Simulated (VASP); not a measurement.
Write the native input for VASP 6.6.1 that does the following.

```yaml
Task: single point
Functional: PBE
Potentials_or_basis: VASP PAW PBE potentials, release 64 (Si, O)
Cutoff: 600 eV
k_mesh: 6 × 6 × 8
Occupations: gaussian, width 0.01 eV
Spin: no spin polarisation
Dipole_correction: no
Further_INCAR_settings: ALGO = Normal; EDIFF = 1e-06; NBANDS = 25
```

The structure of SiO2 lies in POSCAR:

```
SiO2
1.0
    4.2361884946      0.0000000000      0.0000000000
    0.0000000000      4.2361884946      0.0000000000
    0.0000000000      0.0000000000      2.6904405519
Si O
2 4
Direct
    0.0000000000      0.0000000000      0.5000000000
    0.5000000000      0.5000000000      0.0000000000
    0.3069841186      0.3069841186      0.5000000000
    0.1930158814      0.8069841186      0.0000000000
    0.6930158814      0.6930158814      0.5000000000
    0.8069841186      0.1930158814      0.0000000000
```

One way to write it, as run:

INCAR

```
SYSTEM = SiO2
ALGO = Normal
EDIFF = 1E-6
ENCUT = 600
GGA = PE
GGA_COMPAT = .FALSE.
ISIF = 2
ISMEAR = 0
LASPH = .TRUE.
LCHARG = .TRUE.
LELF = .TRUE.
LREAL = .FALSE.
LVHAR = .TRUE.
LWAVE = .FALSE.
NBANDS = 25
NELM = 120
PREC = Accurate
SIGMA = 0.01
```

KPOINTS

```
k-points
0
G
  6 6 8
  0 0 0
```

Potentials or basis: VASP PAW PBE potentials, release 64 (Si, O).

The run is started by

```console
$ cat potpaw_PBE.64/Si/POTCAR potpaw_PBE.64/O/POTCAR > POTCAR
$ mpirun -np 1 vasp_std > vasp.out
```

It gave:

```
Pressure               : -0.3 GPa
Largest force          : 0.017 eV/Å
Band gap on the k mesh : 5.03 eV
```

Wall time 58 s on 1 thread of Intel Xeon 8481C, with other jobs on the host, peak memory 0.2 GiB.
